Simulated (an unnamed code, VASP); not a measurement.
## SiC in VASP and in the unnamed code

```
Si C
1.0
     3.07569    0.00000    0.00000
    -1.53785    2.66363    0.00000
     0.00000    0.00000   10.07065
Si C
4 4
Direct
  0.66667 0.33333 0.93784
  0.33333 0.66667 0.43784
  0.00000 0.00000 0.68789
  0.00000 0.00000 0.18789
  0.66667 0.33333 0.74980
  0.33333 0.66667 0.24980
  0.00000 0.00000 0.50046
  0.00000 0.00000 0.00046
```

Alike in both runs: task relaxation of cell and atoms; functional PBE; k mesh 12 × 12 × 4; occupations gaussian, width 0.02 eV; no spin polarisation.

```csv
,VASP,unnamed code
version,VASP 6.6.1,unnamed code
potentials or method,"VASP PAW PBE potentials, release 64 (Si, C)","scalar-relativistic, plane waves, PAW"
plane-wave cutoff (eV),600,420
valence electrons in the cell,32,32
```

|  | VASP | unnamed code | unnamed code less VASP |
| --- | --- | --- | --- |
| gap on the k mesh at the Fermi level, each at its own relaxed structure (eV) | 2.22 | 2.22 | +0.001 |
| relaxed volume (Å³/atom) | 10.49 | 10.50 | +0.012 |
| relaxed length of the cell vector where the two differ most in proportion (Å) | 3.093 | 3.094 | +0.0012 |

Time and hardware:

- unnamed code: 12 s of wall time on 4 threads of an Intel Xeon 6975P-C (Granite Rapids), started by `dft run input.yaml --threads 4 --pin off --max-ram 8192MiB --backend cpu --events-out ev --progress --plain --runs-dir out`.

Each run was timed once on a host shared with other jobs, which can slow it. The unnamed code's time covers its whole relaxation, of 8 steps. The unnamed code was a development build.
